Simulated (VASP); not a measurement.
Write the native input for VASP 6.6.1 that does the following.

```
Task                   : electric field gradients
Functional             : PBEsol
Potentials or basis    : VASP PAW PBE potentials, release 64 (Al)
Cutoff                 : 400 eV
k mesh                 : 19 × 19 × 19
Occupations            : gaussian, width 0.15 eV
Spin                   : no spin polarisation
Dipole correction      : no
Further INCAR settings : ALGO = Normal; EDIFF = 1e-08; NBANDS = 8
```

The structure of Al lies in POSCAR:

```
Al
1.0
   -1.6176214535      1.6176214535      1.6176214535
    1.6176214535     -1.6176214535      1.6176214535
    1.6176214535      1.6176214535     -1.6176214535
Al
1
Direct
    0.0000000000      0.0000000000      0.0000000000
```

This isn't the form of Al at room conditions, which is fcc.

The input as run:

INCAR

```
SYSTEM = Al
PREC = Accurate
ENCUT = 400
EDIFF = 1E-8
ISMEAR = 0
SIGMA = 0.15
LREAL = .False.
LASPH = .True.
NELM = 120
ALGO = Normal
ISIF = 2
LWAVE = .False.
LCHARG = .False.
GGA = PS
LEFG = .True.
NBANDS = 8
GGA_COMPAT = .False.
```

KPOINTS

```
regular mesh
0
Gamma
  19 19 19
  0 0 0
```

Potentials or basis: VASP PAW PBE potentials, release 64 (Al).

Command:

```console
$ cat potpaw_PBE.64/Al/POTCAR > POTCAR
$ mpirun -np 1 vasp_std > vasp.out
```

It gave:

The pressure is -1.4 GPa. The band gap on the k mesh is zero (an odd number of electrons rules out a gap without spin polarisation) and the largest electric field gradient by atom is under 0.05 V/Å² on every atom.

Caveat: the PAW data sets were made with another functional, which shifts forces and pressure a little.

Run time: 15 s on 1 thread of Intel Xeon 8259CL, with other jobs on the host, peak memory 0.12 GiB.
